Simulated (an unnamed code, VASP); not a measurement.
# Two plane-wave programs on LuB2Os2

The input INCAR:

```
SYSTEM = LuB2Os2
ALGO = Normal
EDIFF = 1E-6
ENCUT = 560
GGA = PE
GGA_COMPAT = .FALSE.
ISIF = 2
ISMEAR = -1
LASPH = .TRUE.
LCHARG = .TRUE.
LELF = .TRUE.
LREAL = .FALSE.
LVHAR = .TRUE.
LWAVE = .FALSE.
NBANDS = 40
NELM = 120
PREC = Accurate
SIGMA = 0.1
```

Contents of KPOINTS:

```
k-points
0
G
  10 10 10
  0 0 0
```

The input POSCAR:

```
LuB2Os2
1.0
    0.0000000000      3.7775430000      0.0000000000
    3.7775430000      0.0000000000      0.0000000000
    1.8887720000      1.8887720000     -4.3891460000
B Lu Os
2 1 2
Direct
    0.7500000000      0.2500000000      0.5000000000
    0.2500000000      0.7500000000      0.5000000000
    0.0000000000      0.0000000000      0.0000000000
    0.3750000000      0.3750000000      0.2500000000
    0.6250000000      0.6250000000      0.7500000000
```

Input for the unnamed code:

```yaml
crystal:
  lattice:
    - [0.0, 3.777543, 0.0]
    - [3.777543, 0.0, 0.0]
    - [1.888772, 1.888772, -4.389146]
  atoms:
    - { symbol: B, position: [0.75, 0.25, 0.5] }
    - { symbol: B, position: [0.25, 0.75, 0.5] }
    - { symbol: Lu, position: [0.0, 0.0, 0.0] }
    - { symbol: Os, position: [0.375, 0.375, 0.25] }
    - { symbol: Os, position: [0.625, 0.625, 0.75] }
  symmetry: { tolerance: 0.0003 }
kpoints:
  mp_grid: { grid: [10, 10, 10], shift: [0, 0, 0] }
  band_path:
    path:
      - [0.0, 0.0, 0.0]
      - [0.5, 0.5, 0.5]
      - [0.5, 0.5, 0.25]
      - [0.0, 0.5, 0.0]
      - [0.0, 0.0, 0.0]
      - [0.0, 0.0, -0.5]
      - [0.0, 0.407409, -0.2962955]
      - [0.0, 0.592591, 0.2962955]
      - [0.0, 0.0, 0.0]
      - [0.5, 0.5, 0.5]
      - [0.407409, 0.592591, 0.5]
    npoints: 6
magnetization:
  spin_polarized: false
scf:
  occupations: { method: fermi_dirac }
  lower_state_search: "off"
  max_iter: 200
hamiltonian:
  pseudopotentials: { kind: paw }
  xc: pbe
basis:
  ecutwfc: 420
  fft_grid_basis: typed
output:
  forces: true
  stress: true
  eigenvalues: true
  bader: true
  populations: true
  elf: true
  write_potential: true
  volumetric_format: npy
  dos:
    e_range: [-12, 8]
    de: 0.05
    projected: { site_lists: { B: [B], Lu: [Lu], Os: [Os] } }
checkpoint:
  read: saved_state
```

Alike in both runs: task single point; functional PBE; k mesh 10 × 10 × 10; no spin polarisation.

```csv
,VASP,unnamed code
version,VASP 6.6.1,unnamed code
potentials or method,"VASP PAW PBE potentials, release 64 (B, Lu, Os_sv_GW)",PAW plane waves
plane-wave cutoff (eV),560,420
occupations,"fermi-dirac, width 0.1 eV",fermi-dirac
valence electrons in the cell,63,63
```

```csv
,VASP,unnamed code,unnamed code less VASP
pressure (GPa),26.6,26.6,-0.02
"traceless stress, the component that is largest in VASP (GPa)",7.55,7.01,-0.541
rms of the force components (eV/Å),2.318,2.252,-0.0669
```

Atom by atom the forces differ by 0.067 eV/Å (rms over components).

Spin-orbit coupling is off throughout.
